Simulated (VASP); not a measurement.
Write the native input for VASP 6.6.1 that does the following.

```
Task                   : single point
Functional             : r2SCAN
Potentials or basis    : VASP PAW PBE potentials, release 64 (Ca_sv)
Cutoff                 : 520 eV
k mesh                 : 16 × 16 × 16
Occupations            : gaussian, width 0.15 eV
Spin                   : no spin polarisation
Dipole correction      : no
Further INCAR settings : ALGO = Normal; EDIFF = 1e-07; NBANDS = 11
```

Crystal: Ca.

```
CELL_PARAMETERS angstrom
-2.27360 2.27360 2.30720
2.27360 -2.27360 2.30720
2.27360 2.27360 -2.30720
ATOMIC_POSITIONS crystal
Ca 0.00000 0.00000 0.00000
```

This cell differs from its parent crystal: strain +0.015 along x and y, +0.030 along z.

One way to write it, as run:

POSCAR

```
Ca
1.0
   -2.2736000000      2.2736000000      2.3072000000
    2.2736000000     -2.2736000000      2.3072000000
    2.2736000000      2.2736000000     -2.3072000000
Ca
1
Direct
    0.0000000000      0.0000000000      0.0000000000
```

INCAR.step1

```
SYSTEM = Ca
ALGO     = Normal         ! electronic algorithm
EDIFF    = 1E-4           ! SCF threshold, eV
ENCUT    = 520            ! plane-wave cutoff, eV
GGA      = PE             ! functional
ISMEAR   = 0              ! smearing method
LASPH    = .True.         ! aspherical terms in the spheres
LCHARG   = .False.        ! write CHGCAR
LREAL    = .False.        ! projectors in reciprocal space
LWAVE    = .True.         ! write WAVECAR
NBANDS   = 11             ! bands
NELM     = 80             ! most SCF steps
PREC     = Accurate       ! precision mode
SIGMA    = 0.15           ! smearing width, eV
```

INCAR.step2

```
SYSTEM = Ca
ALGO     = Normal         ! electronic algorithm
EDIFF    = 1E-7           ! SCF threshold, eV
ENCUT    = 520            ! plane-wave cutoff, eV
ISIF     = 2              ! what is computed and relaxed
ISMEAR   = 0              ! smearing method
ISTART   = 1            
LASPH    = .True.         ! aspherical terms in the spheres
LCHARG   = .False.        ! write CHGCAR
LMIXTAU  = .True.       
LREAL    = .False.        ! projectors in reciprocal space
LWAVE    = .False.        ! write WAVECAR
METAGGA  = R2SCAN         ! meta-GGA
NBANDS   = 11             ! bands
NELM     = 80             ! most SCF steps
PREC     = Accurate       ! precision mode
SIGMA    = 0.15           ! smearing width, eV
```

KPOINTS

```
k-points
0
Gamma
  16 16 16
  0 0 0
```

Potentials or basis: VASP PAW PBE potentials, release 64 (Ca_sv).

Command:

```bash
$ cat potpaw_PBE.64/Ca_sv/POTCAR > POTCAR
$ cp INCAR.step1 INCAR
$ mpirun -np 1 vasp_std > vasp.out
$ cp INCAR.step2 INCAR
$ mpirun -np 1 vasp_std > vasp.out
```

Results of the run:

```
Pressure               : -1.4 GPa
Band gap on the k mesh : zero (bands 5 and 6 overlap by 0.61 eV)
```

Caveat: the cell differs from its parent crystal (strain +0.015 along x and y, +0.030 along z); the PAW data sets were made with another functional, which shifts forces and pressure a little.

Wall time 7.4 min on 1 thread of Intel(R) Xeon(R) Platinum 8559C (Emerald Rapids), on a shared host, peak memory 0.31 GiB.
